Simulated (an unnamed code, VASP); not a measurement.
**Mg16CO: VASP beside the unnamed code**

Contents of INCAR:

```
PREC = Accurate
ENCUT = 520
EDIFF = 1E-7
ISMEAR = 0
SIGMA = 0.1
LREAL = Auto
LASPH = True
NELM = 60
ALGO = Fast
ISIF = 2
LWAVE = False
LCHARG = False
LDIPOL = True
IDIPOL = 3
DIPOL = 0.5 0.5 0.329
GGA = PE
IVDW = 12
NBANDS = 36
```

KPOINTS

```
regular mesh
0
Gamma
  6 6 1
```

POSCAR

```
Mg16CO
1.0
    6.3015062463      0.0000000000      0.0000000000
   -3.1507531232      5.4572644914      0.0000000000
    0.0000000000      0.0000000000     26.3584034914
Mg O C
16 1 1
Direct
    0.3333333333      0.1666666667      0.1517542594
    0.3333333333      0.6666666667      0.1517542594
    0.8333333333      0.1666666667      0.1517542594
    0.8333333333      0.6666666667      0.1517542594
    0.1666666667      0.3333333333      0.2475244132
    0.1666666667      0.8333333333      0.2475244132
    0.6666666667      0.3333333333      0.2475244132
    0.6666666667      0.8333333333      0.2475244132
    0.3333333333      0.1666666667      0.3421844648
    0.3333333333      0.6666666667      0.3421844648
    0.8333333333      0.1666666667      0.3421844648
    0.8333333333      0.6666666667      0.3421844648
    0.1666666667      0.3333333333      0.4404061686
    0.1666666667      0.8333333333      0.4404061686
    0.6666666667      0.3333333333      0.4404061686
    0.6666666667      0.8333333333      0.4404061686
    0.3333333333      0.6666666667      0.5769850020
    0.3333333333      0.6666666667      0.6206143516
```

Input for the unnamed code:

```yaml
crystal:
  lattice:
    - [6.3015062463, 0.0, 0.0]
    - [-3.1507531232, 5.4572644914, 0.0]
    - [0.0, 0.0, 26.3584034914]
  atoms:
    - { symbol: Mg, position: [0.3333333333, 0.1666666667, 0.1517542594] }
    - { symbol: Mg, position: [0.3333333333, 0.6666666667, 0.1517542594] }
    - { symbol: Mg, position: [0.8333333333, 0.1666666667, 0.1517542594] }
    - { symbol: Mg, position: [0.8333333333, 0.6666666667, 0.1517542594] }
    - { symbol: Mg, position: [0.1666666667, 0.3333333333, 0.2475244132] }
    - { symbol: Mg, position: [0.1666666667, 0.8333333333, 0.2475244132] }
    - { symbol: Mg, position: [0.6666666667, 0.3333333333, 0.2475244132] }
    - { symbol: Mg, position: [0.6666666667, 0.8333333333, 0.2475244132] }
    - { symbol: Mg, position: [0.3333333333, 0.1666666667, 0.3421844648] }
    - { symbol: Mg, position: [0.3333333333, 0.6666666667, 0.3421844648] }
    - { symbol: Mg, position: [0.8333333333, 0.1666666667, 0.3421844648] }
    - { symbol: Mg, position: [0.8333333333, 0.6666666667, 0.3421844648] }
    - { symbol: Mg, position: [0.1666666667, 0.3333333333, 0.4404061686] }
    - { symbol: Mg, position: [0.1666666667, 0.8333333333, 0.4404061686] }
    - { symbol: Mg, position: [0.6666666667, 0.3333333333, 0.4404061686] }
    - { symbol: Mg, position: [0.6666666667, 0.8333333333, 0.4404061686] }
    - { symbol: O, position: [0.3333333333, 0.6666666667, 0.576985002] }
    - { symbol: C, position: [0.3333333333, 0.6666666667, 0.6206143516] }
basis:
  ecutwfc: 420
kpoints:
  mp_grid: { grid: [6, 6, 1] }
hamiltonian:
  xc: pbe
  dispersion: d3bj
scf:
  occupations: { method: gaussian, width: 0.1 }
output:
  forces: true
  eigenvalues: true
efield:
  axis: 3
  dipole_correction: true
  ramp_width: 0.04
```

Alike in both runs: task single point; functional PBE; dispersion D3(BJ); k mesh 6 × 6 × 1; occupations gaussian, width 0.1 eV; no spin polarisation.

|  | VASP | unnamed code |
| --- | --- | --- |
| version | VASP 6.6.1 | unnamed code |
| potentials or method | VASP PAW PBE potentials, release 64 (Mg, O, C) | scalar-relativistic, plane waves, PAW |
| plane-wave cutoff (eV) | 520 | 420 |
| valence electrons in the cell | 42 | 170 |

|  | VASP | unnamed code | unnamed code less VASP |
| --- | --- | --- | --- |
| gap on the k mesh at the Fermi level (eV) | none | none | - |
| rms of the force components (eV/Å) | 0.146 | 0.302 | +0.1565 |

Atom by atom the forces differ by 0.161 eV/Å (rms over components). A gap of «none» marks a metal or a gap that the smearing closes. One of these differences is far larger than is usual between the two programs; its cause wasn't traced. VASP's potentials hold 42 valence electrons a cell and the unnamed code's 170, so a difference there can come from the potentials and not from the codes.

Noted on VASP's run: the standard files for N, O and F lose accuracy on very short bonds.

How long it took:

|  | VASP | unnamed code |
| --- | --- | --- |
| wall time | not given | 15 s |
| run on | 1 core | 4 threads |
| processor | virtual AMD Turin | Intel Xeon Platinum 8259CL (Skylake/Cascade Lake) |
| launch command | `mpirun -np 1 vasp_std > vasp.out` | `dft run input.yaml --threads 4 --pin off --max-ram 12288MiB --backend cpu --events-out ev --progress --plain --runs-dir out` |

Each time is that of a single run on a host shared with other jobs, which can slow it. A time includes anything else that the run computed. The unnamed code was a development build. These times show the scale of the cost.
